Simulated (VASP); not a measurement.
# Ta2N (I4_1/amd) in VASP: single point with PBEsol

Aim: the single point of Ta2N with PBEsol.

Program: VASP 6.6.1. These are calculated values, not measurements. Logs are shortened: lines on timing, memory, paths and dates and some standing lists are left out, and cuts for length are marked.

## (1) The cell of the first run

The structure is tetragonal, space group I4_1/amd (No. 141). The conventional cell has a = 4.284 Å, b = 4.284 Å, c = 8.161 Å, α = 90.00°, β = 90.00°, γ = 90.00°. Ta (site symmetry 2mm) has 3 N at 2.11 to 2.14 Å and 12 Ta at 2.87 to 3.05 Å within 3.1 Å. Within 2.8 Å of N (site symmetry -4m2) lie 6 Ta at 2.11 to 2.14 Å.

## (2) Single point, PBEsol

File INCAR:

```
SYSTEM = Ta2N
PREC = Accurate
ENCUT = 600
EDIFF = 1E-6
ISMEAR = -1
SIGMA = 0.0141
LREAL = .FALSE.
LASPH = .TRUE.
NELM = 120
ALGO = Normal
ISIF = 2
LWAVE = .FALSE.
LCHARG = .FALSE.
GGA = PS
NBANDS = 36
GGA_COMPAT = .FALSE.
```

File KPOINTS:

```
Automatic mesh
0
G
  5 5 5
  0 0 0
```

File POSCAR:

```
Ta2N
1.0
    0.0000000000      4.2843530000      0.0000000000
    4.2843530000      0.0000000000      0.0000000000
    2.1421760000      2.1421760000     -4.0803360000
Ta N
4 2
Direct
    0.2580000000      0.2580000000      0.4840000000
    0.0080000000      0.5080000000      0.9840000000
    0.4920000000      0.9920000000      0.0160000000
    0.7420000000      0.7420000000      0.5160000000
    0.0000000000      0.0000000000      0.0000000000
    0.7500000000      0.2500000000      0.5000000000
```

Potentials or basis: VASP PAW PBE potentials, release 64 (Ta_pv, N).

Launch:

```
cat potpaw_PBE.64/Ta_pv/POTCAR potpaw_PBE.64/N/POTCAR > POTCAR
mpirun -np 1 vasp_std > vasp.out
```

OUTCAR:

```text
SYSTEM = Ta2N
   PREC = Accurate
   ENCUT = 600
   EDIFF = 1E-6
   ISMEAR = -1
   LREAL = .FALSE.
   LASPH = .TRUE.
   NELM = 120
   ISIF = 2
   GGA = PS

 ion  position               nearest neighbor table
   1  0.258  0.258  0.484-   5 2.11   6 2.14   6 2.14   3 2.87   3 2.87   2 2.96   2 2.96   2 2.96
                             2 2.96   4 3.03   4 3.03   4 3.03   4 3.03   3 3.05   3 3.05
   2  0.008  0.508  0.984-   6 2.11   5 2.14   5 2.14   4 2.87   4 2.87   1 2.96   1 2.96   1 2.96
                             1 2.96   3 3.03   3 3.03   3 3.03   3 3.03   4 3.05   4 3.05
   3  0.492  0.992  0.016-   6 2.11   5 2.14   5 2.14   1 2.87   1 2.87   4 2.96   4 2.96   4 2.96
                             4 2.96   2 3.03   2 3.03   2 3.03   2 3.03   1 3.05   1 3.05
   4  0.742  0.742  0.516-   5 2.11   6 2.14   6 2.14   2 2.87   2 2.87   3 2.96   3 2.96   3 2.96
                             3 2.96   1 3.03   1 3.03   1 3.03   1 3.03   2 3.05   2 3.05
   5  0.000  0.000  0.000-   4 2.11   1 2.11   3 2.14   2 2.14   2 2.14   3 2.14
   6  0.750  0.250  0.500-   3 2.11   2 2.11   4 2.14   1 2.14   1 2.14   4 2.14

  LATTYP: Found a body centered tetragonal cell.
 ALAT       =     4.2843530000
 C/A-ratio  =     1.9047618158

  Lattice vectors:

 A1 = (  -2.1421760000,   2.1421770000,   4.0803360000)
 A2 = (   2.1421770000,  -2.1421760000,   4.0803360000)
 A3 = (   2.1421760000,   2.1421760000,  -4.0803360000)

Analysis of symmetry for initial positions (statically):
=====================================================================
 Subroutine PRICEL returns:
 Original cell was already a primitive cell.

 Routine SETGRP: Setting up the symmetry group for a
 body centered tetragonal supercell.

 Subroutine GETGRP returns: Found 16 space group operations
 (whereof  8 operations were pure point group operations)
 out of a pool of 16 trial point group operations.

The static configuration has the point symmetry D_2d.
 The point group associated with its full space group is D_4h.

Analysis of symmetry for dynamics (positions and initial velocities):
=====================================================================
 Subroutine PRICEL returns:
 Original cell was already a primitive cell.

 Routine SETGRP: Setting up the symmetry group for a
 body centered tetragonal supercell.

 Subroutine GETGRP returns: Found 16 space group operations
 (whereof  8 operations were pure point group operations)
 out of a pool of 16 trial point group operations.

The dynamic configuration has the point symmetry D_2d.
 The point group associated with its full space group is D_4h.

 Subroutine INISYM returns: Found 16 space group operations
 (whereof  8 operations are pure point group operations),
[... 103 lines left out ...]
   ISIF   =      2    stress and relaxation
   ISYM   =      2    0-nonsym 1-usesym 2-fastsym
   POTIM  = 0.5000    time-step for ionic-motion
   TEBEG  =    0.0;   TEEND  =   0.0 temperature during run
   PSTRESS=    0.0 pullay stress
   NELECT =      54.0000    total number of electrons
   NUPDOWN=      -1.0000    fix difference up-down
   EMIN   =  10.00;   EMAX   =-10.00  energy-range for DOS
   EFERMI =   0.00;   METHOD = LEGACY
   ISMEAR =    -1;   SIGMA  =   0.01  broadening in eV -4-tet -1-fermi 0-gaus
   EFERMI_NEDOS =   21; number of points for ismear=-14 and -15
   IALGO  =     38    algorithm
   IMIX   =      4    mixing-type and parameters
     AMIX     =   0.40;   BMIX     =  1.00
     AMIX_MAG =   1.60;   BMIX_MAG =  1.00
  volume/ion in A,a.u.               =      12.48        84.24
  Fermi-wavevector in a.u.,A,eV,Ry     =   1.467970  2.774062 29.319696  2.154937
  Thomas-Fermi vector in A             =   2.583524
   LORBIT       =      0    0 simple, 1 ext, 2 COOP (PROOUT), +10 PAW based schemes
   GGA     = PS    functional components
   LHFCALC =     F    Hartree Fock is set to
   AEXX    =    0.0000 exact exchange contribution
   IVDW    =     0    specifies the selected vdW correction
   LEPSILON=     F    determine dielectric tensor
   LRPA    =     F    only Hartree local field effects (RPA)
 non-spin polarized calculation
  energy-cutoff  :      600.00
  volume of cell :       74.90
 maximum number of plane-waves:      2518
 NGX is ok and might be reduce to    36

 number of electron      53.9999996 magnetization

 Free energy of the ion-electron system (eV)
  ---------------------------------------------------
  ext. energy  EPLUGINS =         0.00000000
  ---------------------------------------------------
  free energy    TOTEN  =       -72.96002414 eV

  energy without entropy =      -72.95854723  energy(sigma->0) =      -72.95928568

 E-fermi :   7.6281     XC(G=0): -13.4442

 val. band max:        7.6188117994   @ k =   0.4000   0.4000   0.2000
 cond. band min:       7.7205298424   @ k =   0.2000   0.2000   0.0000
 fundamental gap:      0.1017180429
 Fermi energy:         7.6280919268

 k-point     1 :       0.0000    0.0000    0.0000
  band No.  band energies     occupation
      1     -27.4538      2.00000
      2     -27.1403      2.00000
      3     -27.1403      2.00000
      4     -27.1257      2.00000
      5     -27.1257      2.00000
      6     -26.8786      2.00000
[... 691 lines left out ...]
     35      11.8674      0.00000
     36      12.8541      0.00000

------------------------ aborting loop because EDIFF is reached ----------------------------------------

  FORCE on cell =-STRESS in cart. coord.  units (eV):
  Direction    XX          YY          ZZ          XY          YZ          ZX
  --------------------------------------------------------------------------------------
  -------------------------------------------------------------------------------------
  Total        7.1840373      7.1840373      6.2337460      0.0000000      0.0000008      0.0000008
  in kB      153.6783691    153.6783691    133.3500754      0.0000000      0.0000163      0.0000163
  external PRESSURE =     146.9022712 kB  Pullay stress =       0.0000000 kB

 VOLUME and BASIS-vectors are now :
 -----------------------------------------------------------------------------
  energy-cutoff  :      600.00
  volume of cell :       74.90
      direct lattice vectors                 reciprocal lattice vectors
     0.000000000  4.284353000  0.000000000     0.000000000  0.233407471  0.122538900
     4.284353000  0.000000000  0.000000000     0.233407471  0.000000000  0.122538900
     2.142176000  2.142176000 -4.080336000     0.000000000  0.000000000 -0.245077856

 POSITION                                       TOTAL-FORCE (eV/Angst)
 -----------------------------------------------------------------------------------
      2.14218      2.14218     -1.97488         0.000000      0.000000      0.446077
      4.28435      2.14218     -4.01505         0.000000      0.000000      0.446077
      4.28435      2.14218     -0.06529        -0.000000     -0.000000     -0.446077
      4.28435      4.28435     -2.10545        -0.000000     -0.000000     -0.446077
      0.00000      0.00000      0.00000        -0.000000     -0.000000      0.000000
      2.14218      4.28435     -2.04017         0.000000      0.000000      0.000000
 -----------------------------------------------------------------------------------
    total drift:                               -0.000000     -0.000000      0.000000

  FREE ENERGIE OF THE ION-ELECTRON SYSTEM (eV)
  ---------------------------------------------------
  free  energy   TOTEN  =       -72.9600241404 eV

  energy  without entropy=      -72.9585472273  energy(sigma->0) =      -72.95928568
```

stdout:

```text
POSCAR found type information on POSCAR TaN
 POSCAR found :  2 types and       6 ions
 scaLAPACK will be used
 -----------------------------------------------------------------------------
|                                                                             |
|                                                                             |
|     You enforced a specific xc type in the INCAR file but a different       |
|     I HOPE YOU KNOW WHAT YOU ARE DOING!                                     |
|                                                                             |
 -----------------------------------------------------------------------------

 LDA part: xc-table for (Slater+PW92), standard interpolation
 POSCAR, INCAR and KPOINTS ok, starting setup
 FFT: planning ... GRIDC
 FFT: planning ... GRID_SOFT
 FFT: planning ... GRID
 WAVECAR not read
 entering main loop
```

It took 62 s on 1 thread of Intel Xeon (Emerald Rapids), shared host; peak memory 0.24 GiB.

Results:

| Item | Value |
| --- | --- |
| Free energy | -72.9600 eV |
| Pressure | 14.7 GPa |
| Largest force | 0.446 eV/Å |
| Band gap on the k mesh | zero (bands 27 and 28 overlap by 1.70 eV) |

Forces on the atoms (eV/Å):
```
Ta   0.000  0.000  0.446
Ta   0.000  0.000  0.446
Ta   0.000  0.000 -0.446
Ta   0.000  0.000 -0.446
N    0.000  0.000  0.000
N    0.000  0.000  0.000
```

Stress tensor (GPa, compression positive):
```
15.37  0.00  0.00
 0.00 15.37  0.00
 0.00  0.00 13.34
```

Caveat: the cell stands under pressure; the PAW data sets were made with another functional, which shifts forces and pressure a little; spin-orbit coupling is left out, which moves the levels of the heavy elements.

The gap in the log of VASP goes by the Fermi energy; the results here count the filled bands.